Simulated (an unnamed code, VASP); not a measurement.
# Y2Si3O: VASP beside the unnamed code

```xyz
6
Lattice="4.3510 -1.7316 0.0000 4.3510 1.7316 0.0000 -0.6757 0.0000 7.6063" Properties=species:S:1:pos:R:3 pbc="T T T"
Y     3.2809    0.0000    6.0261
Y     4.7453    0.0000    1.5802
Si    2.2685    0.0000    3.0524
Si    5.7577    0.0000    4.5540
Si   -0.3379    0.0000    3.8032
O     0.0000    0.0000    0.0000
```

Change from the starting cell: the structure that the rattled cell fell into.

Alike in both runs: task relaxation of cell and atoms; functional PBE; k mesh 6 × 6 × 2; occupations gaussian, width 0.1 eV; no spin polarisation.

|  | VASP | unnamed code |
| --- | --- | --- |
| version | VASP 6.6.1 | unnamed code |
| potentials or method | VASP PAW PBE potentials, release 64 (Y_sv, Si, O) | scalar-relativistic, plane waves, PAW |
| plane-wave cutoff (eV) | 600 | 420 |
| valence electrons in the cell | 40 | 40 |

```csv
,VASP,unnamed code,unnamed code less VASP
"gap on the k mesh at the Fermi level, each at its own relaxed structure (eV)",none,none,-
relaxed volume (Å³/atom),19.64,19.71,+0.069
relaxed length of the cell vector where the two differ most in proportion (Å),7.599,7.634,+0.0352
```

A gap of «none» marks a metal or a gap that the smearing closes.

The k mesh is coarse, so the values compare programs but aren't converged.

Run times:

- unnamed code: 18 s of wall time on 1 thread of an Intel Xeon Platinum 8488C (Sapphire Rapids), started by `dft run input.yaml --threads 1 --pin off --max-ram 2560MiB --backend cpu --events-out ev --progress --plain --runs-dir out`.

Each run was timed once on a shared host, so it is rough. The unnamed code's time covers its whole relaxation, of 5 steps. The unnamed code was a development build.
